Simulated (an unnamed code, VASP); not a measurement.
Ta5AlN6 in VASP and in the unnamed code

```
Ta Al N
1.0
     2.96457    0.00000    0.00000
     0.00000    4.32714    0.00000
     0.00000    0.00000    9.78378
Ta Al N
5 1 6
Direct
  0.00000 0.00000 0.00000
  0.00000 0.00000 0.32876
  0.00000 0.00000 0.67124
  0.50000 0.50000 0.81966
  0.50000 0.50000 0.18034
  0.50000 0.50000 0.50000
  0.00000 0.50000 0.36158
  0.00000 0.50000 0.63842
  0.50000 0.00000 0.83789
  0.00000 0.50000 0.00000
  0.50000 0.00000 0.16211
  0.50000 0.00000 0.50000
```

Alike in both runs: functional PBE; k mesh 6 × 4 × 2; occupations gaussian, width 0.1 eV; no spin polarisation.

The unnamed code relaxed the structure, and its values are those at the end. VASP's run is a single point on that final structure, the one shown.

|  | VASP | unnamed code |
| --- | --- | --- |
| version | VASP 6.6.1 | unnamed code |
| potentials or method | VASP PAW PBE potentials, release 64 (Ta_pv, Al, N) | scalar-relativistic, plane waves, PAW |
| plane-wave cutoff (eV) | 520 | 420 |
| valence electrons in the cell | 88 | 98 |

|  | VASP | unnamed code | unnamed code less VASP |
| --- | --- | --- | --- |
| gap on the k mesh at the Fermi level (eV) | none | none | - |
| pressure (GPa) | 0.9 | 0.3 | -0.62 |
| rms of the force components (eV/Å) | 0.008 | 0.007 | -0.0011 |

A gap of «none» marks a metal or a gap that the smearing closes. The functional is the same, so the differences come from potentials, cutoffs and numerics. VASP's potentials hold 88 valence electrons a cell and the unnamed code's 98, so a difference there can come from the potentials and not from the codes.

The k mesh is coarse, so the values compare programs but aren't converged. Neither program's run includes spin-orbit coupling.

Cost of the runs:

|  | VASP | unnamed code |
| --- | --- | --- |
| wall time | not given | 6.2 min |
| run on | 1 core | 1 thread |
| processor | Intel Xeon 6975P-C (Granite Rapids) | Intel Xeon at 2.5 GHz (Skylake/Cascade Lake) |
| launch command | `mpirun -np 1 vasp_std > vasp.out` | `dft run input.yaml --threads 1 --pin off --max-ram 2560MiB --backend cpu --events-out ev --progress --plain --runs-dir out` |

Each time is that of a single run on a host shared with other jobs, which can slow it. The unnamed code's time covers its whole relaxation, of 12 steps. The unnamed code was a development build.
